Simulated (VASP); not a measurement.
Here is a VASP 6.6.1 calculation.

The input POSCAR:

```
BeTe
1.0
    4.0308525024      0.0000000000      0.0000000000
   -2.0154262512      3.4908206659      0.0000000000
    0.0000000000      0.0000000000      8.1440509101
Be Te
2 2
Direct
    0.3333333333      0.6666666667      0.2500000000
    0.6666666667      0.3333333333      0.7500000000
    0.6666666667      0.3333333333      0.2500000000
    0.3333333333      0.6666666667      0.7500000000
```

INCAR.step1

```
SYSTEM = BeTe
ALGO = Normal ; EDIFF = 1E-8
ENCUT = 500 ; GGA = PS
ISMEAR = 0 ; LASPH = .TRUE.
LCHARG = .FALSE. ; LREAL = .FALSE.
LWAVE = .TRUE. ; NELM = 100
PREC = Accurate ; SIGMA = 0.01
```

The input INCAR.step2:

```
SYSTEM = BeTe
ALGO = Exact ; EDIFF = 1E-8
ENCUT = 500 ; GGA = PS
ISMEAR = 0 ; ISTART = 1
LASPH = .TRUE. ; LCHARG = .FALSE.
LOPTICS = .TRUE. ; LREAL = .FALSE.
LWAVE = .TRUE. ; NBANDS = 38
NELM = 1 ; PREC = Accurate
SIGMA = 0.01
```

INCAR.step3

```
SYSTEM = BeTe
ALGO = EVGW0 ; EDIFF = 1E-8
ENCUT = 500 ; ENCUTGW = 60
GGA = PS ; ISMEAR = 0
ISTART = 1 ; LASPH = .TRUE.
LCHARG = .FALSE. ; LREAL = .FALSE.
LWAVE = .FALSE. ; NBANDS = 38
NBANDSGW = 16 ; NELMGW = 1
NOMEGA = 48 ; PREC = Accurate
PRECFOCK = Fast ; SIGMA = 0.01
```

The input KPOINTS:

```
k-points
0
G
  3 3 2
  0 0 0
```

Potentials or basis: VASP PAW PBE potentials, release 64 (Be_GW, Te_GW).

The run is started by

```bash
$ cat potpaw_PBE.64/Be_GW/POTCAR potpaw_PBE.64/Te_GW/POTCAR > POTCAR
$ cp INCAR.step1 INCAR
$ mpirun -np 1 vasp_std > vasp.out
$ cp INCAR.step2 INCAR
$ mpirun -np 1 vasp_std > vasp.out
$ cp INCAR.step3 INCAR
$ mpirun -np 1 vasp_std > vasp.out
```

(1) Estimate the quasiparticle gap.

(2) Predict the least direct quasiparticle gap.

(3) What does it give for the band gap of the starting levels on the mesh?

(4) Estimate the least direct gap of the starting levels on the mesh.

Answers

(1) 3.43 eV.

(2) 3.59 eV.

(3) 2.70 eV.

(4) 2.83 eV.

Caveat: the k points lie up to 0.60 Å⁻¹ apart; bands, screening cutoff and mesh are small and nothing is extrapolated, so the quasiparticle values aren't converged; spin-orbit coupling is left out, which moves the levels of the heavy elements.

The VASP run behind this (4 atoms in its input) took 7.4 min (wall time) on one MPI rank of Intel Xeon 6975P-C (Granite Rapids). The host was shared, so the time is rough.
